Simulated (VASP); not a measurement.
Here is a VASP 6.6.1 calculation.

INCAR

```
SYSTEM = HfTi2V13
PREC = Accurate ; ENCUT = 520
EDIFF = 1E-6 ; ISMEAR = 0
SIGMA = 0.1 ; LREAL = Auto
LASPH = .TRUE. ; NELM = 100
ALGO = Fast ; ISIF = 2
LWAVE = .FALSE. ; LCHARG = .FALSE.
GGA = PS ; NBANDS = 116
KPAR = 4
```

KPOINTS

```
Automatic mesh
0
G
  7 7 6
  0 0 0
```

The input POSCAR:

```
HfTi2V13
1.0
   -4.1923770000      3.0257540000     -4.2253410000
    4.3087260000      3.1407970000      4.2240360000
    4.1920860000     -3.0244480000     -4.2237450000
Ti V Hf
2 13 1
Direct
    0.2382768617      0.2317406675      0.4941718844
    0.7620593979      0.2682948054      0.0071573332
    0.2348774243      0.9840734900      0.7520278869
    0.0000026182      0.2499027245      0.7505666294
    0.5077989203      0.0180782926      0.4966629310
    0.7653789229      0.5159074959      0.7492136975
    0.9780999465      0.4819623365      0.4902872607
    0.7328005151      0.9840857428      0.2501783834
    0.5000550000      0.2499952984      0.2505721765
    0.7690582078      0.7621981867      0.4938423131
    0.0222179046      0.0180928492      0.0110191946
    0.2674722337      0.5159607741      0.2511368480
    0.0001805904      0.7500398427      0.2506289324
    0.4923965358      0.4818640472      0.0046149628
    0.2310635982      0.7377653820      0.0072601811
    0.5002046824      0.7500254342      0.7506891090
```

Potentials or basis: VASP PAW PBE potentials, release 64 (Ti_sv, V_sv, Hf_pv).

Command:

```console
$ cat potpaw_PBE.64/Ti_sv/POTCAR potpaw_PBE.64/V_sv/POTCAR potpaw_PBE.64/Hf_pv/POTCAR > POTCAR
$ mpirun -np 4 vasp_std > vasp.out
```

Problem. Predict the band gap on the k mesh.

Solution. Zero (an odd number of electrons rules out a gap without spin polarisation).

Problem. Estimate the pressure.

Solution. 0.4 GPa.

Problem. Estimate the largest force.

Solution. 0.054 eV/Å.

Stress tensor (GPa, compression positive):
```
 1.14 -0.29  0.00
-0.29 -0.52  0.03
 0.00  0.03  0.70
```

Caveat: the PAW data sets were made with another functional, which shifts forces and pressure a little; spin-orbit coupling is left out, which moves the levels of the heavy elements.

Cost: the PBEsol single point behind this (16 atoms in its input) took 79 min on 4 MPI ranks of Intel Xeon Platinum 8259CL (Skylake/Cascade Lake). The host was shared, so the time is rough.
